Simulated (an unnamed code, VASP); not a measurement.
Sn3SeS2: VASP beside the unnamed code

```
Sn Se S
1.0
    -2.09573    2.09573    8.87994
     2.09573   -2.09573    8.87994
     2.09573    2.09573   -8.87994
Sn Se S
3 1 2
Direct
  0.82958 0.82958 0.00000
  0.50000 0.50000 0.00000
  0.17042 0.17042 0.00000
  0.00000 0.00000 0.00000
  0.66726 0.66726 0.00000
  0.33274 0.33274 0.00000
```

Alike in both runs: functional PBE; k mesh 12 × 12 × 12; occupations gaussian, width 0.01 eV; no spin polarisation.

The unnamed code relaxed the structure, and its values are those at the end. VASP's run is a single point on that final structure, the one shown.

|  | VASP | unnamed code |
| --- | --- | --- |
| version | VASP 6.6.1 | unnamed code |
| potentials or method | VASP PAW PBE potentials, release 64 (Sn_d, Se, S) | scalar-relativistic, plane waves, PAW |
| plane-wave cutoff (eV) | 520 | 420 |
| valence electrons in the cell | 60 | 70 |

```csv
,VASP,unnamed code,unnamed code less VASP
gap on the k mesh at the Fermi level (eV),0.15,0.15,0.000
least direct gap on the mesh (eV),0.15,0.15,0.000
pressure (GPa),0.0,0.0,+0.03
```

VASP's potentials hold 60 valence electrons a cell and the unnamed code's 70, so a difference there can come from the potentials and not from the codes.

How long it took:

- unnamed code: 8.1 min of wall time on 1 thread of an Intel Xeon Platinum 8259CL (Skylake/Cascade Lake), started by `dft run input.yaml --threads 1 --pin off --max-ram 2560MiB --backend cpu --events-out ev --progress --plain --runs-dir out`.

Each time is that of a single run on a shared host, so it is rough. The unnamed code's time covers its whole relaxation, of 7 steps. The unnamed code was a development build.
